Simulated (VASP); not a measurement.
Here is a VASP 6.6.1 calculation.

File INCAR:

```
ALGO = Normal
EDIFF = 1E-6
ENCUT = 500
GGA = PE
GGA_COMPAT = False
ISIF = 2
ISMEAR = 0
LASPH = True
LCHARG = False
LREAL = False
LWAVE = False
NBANDS = 33
NELM = 120
PREC = Accurate
SIGMA = 0.2
```

The input KPOINTS:

```
k-points
0
Gamma
  3 3 3
```

Contents of POSCAR:

```
GeSb2Te4
1.0
    3.2076035516      1.8519107740      5.8042190732
   -3.2076035516      1.8519107740      5.8042190732
    0.0000000000     -3.7038215479      5.8042190732
Ge Sb Te
1 2 4
Direct
    0.0000000000      0.0000000000      0.0000000000
    0.6788563358      0.6788563358      0.6788563358
    0.3211436642      0.3211436642      0.3211436642
    0.0000000000      0.0000000000      0.5000000000
    0.5000000000      0.0000000000      0.0000000000
    0.0000000000      0.5000000000      0.0000000000
    0.5000000000      0.5000000000      0.5000000000
```

Potentials or basis: VASP PAW PBE potentials, release 64 (Ge_d, Sb, Te).

Launch:

```bash
$ cat potpaw_PBE.64/Ge_d/POTCAR potpaw_PBE.64/Sb/POTCAR potpaw_PBE.64/Te/POTCAR > POTCAR
$ mpirun -np 1 vasp_std > vasp.out
```

Q: Estimate the largest force.

A: 0.018 eV/Å.

Q: Estimate the pressure.

A: -0.1 GPa.

Q: Estimate the band gap on the k mesh.

A: Zero (bands 24 and 25 overlap by 0.36 eV).

Stress tensor (GPa, compression positive):
```
 0.19  0.00  0.00
 0.00  0.19  0.00
 0.00  0.00 -0.58
```

Caveat: the k points lie up to 0.40 Å⁻¹ apart; spin-orbit coupling is left out, which moves the levels of the heavy elements.

The PBE single point behind this (7 atoms in its input) took 1.8 min on one MPI rank of Intel Xeon 8481C. The host was shared with other jobs, which can slow a run.
